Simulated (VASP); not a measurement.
Here is a VASP 6.6.1 calculation.

File INCAR:

```
PREC = Accurate
ENCUT = 400
EDIFF = 1E-6
ISMEAR = 0
SIGMA = 0.05
LREAL = F
LASPH = T
NELM = 120
ALGO = Normal
ISIF = 2
LWAVE = F
LCHARG = T
GGA = PS
LELF = T
LVHAR = T
NBANDS = 48
GGA_COMPAT = F
```

The input KPOINTS:

```
Automatic mesh
0
Gamma
  2 2 2
```

The input POSCAR:

```
Si
1.0
    0.0000000000      5.4300000000      5.4300000000
    5.4300000000      0.0000000000      5.4300000000
    5.4300000000      5.4300000000      0.0000000000
Si
17
Direct
   -0.0192735727     -0.0202918048      0.0551328729
    0.1282927256      0.1272376611      0.1284363720
    0.0114267035      0.0104593002      0.5005270718
    0.1063425414      0.1054195212      0.6769208103
    0.0122007366      0.4991313076     -0.0137333333
    0.1280167587      0.6111099448      0.1302963168
    0.0107535912      0.4720793738      0.5023878453
    0.1481275322      0.6166597606      0.6145192449
    0.5001834254      0.0111637201     -0.0137449355
    0.6121209024      0.1269730203      0.1303269797
    0.4730267035      0.0097955801      0.5024174954
    0.6176321363      0.1471783610      0.6145048803
    0.4998851750      0.4988393186     -0.0125024862
    0.6425748619      0.6415348987      0.0715978821
    0.5166748619      0.5157413444      0.4478026703
    0.6167864641      0.6158328729      0.6157982505
    0.8168300184      0.8158968692      0.5466071823
```

Potentials or basis: VASP PAW PBE potentials, release 64 (Si).

Run with:

```console
$ cat potpaw_PBE.64/Si/POTCAR > POTCAR
$ mpirun -np 1 vasp_std > vasp.out
```

**Question.** Estimate the pressure.

**Answer.** 2.9 GPa.

**Question.** Estimate the band gap on the k mesh.

**Answer.** 0.01 eV.

**Question.** Predict the largest force.

**Answer.** 0.040 eV/Å.

Forces on the atoms (eV/Å):
```
Si   0.024  0.023 -0.022
Si   0.010  0.010  0.000
Si   0.015  0.016  0.005
Si   0.021  0.022 -0.016
Si  -0.008 -0.002  0.003
Si  -0.007  0.004 -0.008
Si   0.000  0.005 -0.004
Si  -0.007 -0.002  0.004
Si  -0.002 -0.008  0.003
Si   0.004 -0.006 -0.007
Si   0.006 -0.001 -0.004
Si  -0.001 -0.007  0.005
Si  -0.011 -0.011 -0.002
Si  -0.014 -0.015  0.009
Si  -0.014 -0.013  0.011
Si  -0.006 -0.005  0.014
Si  -0.012 -0.010  0.008
```

Caveat: the k points lie up to 0.50 Å⁻¹ apart; the smearing spreads over this small gap; the PAW data sets were made with another functional, which shifts forces and pressure a little.

Run time: the PBEsol single point behind this (17 atoms in its input) took 2.6 min on one MPI rank of Intel Xeon (Emerald Rapids). The host was shared with other jobs.
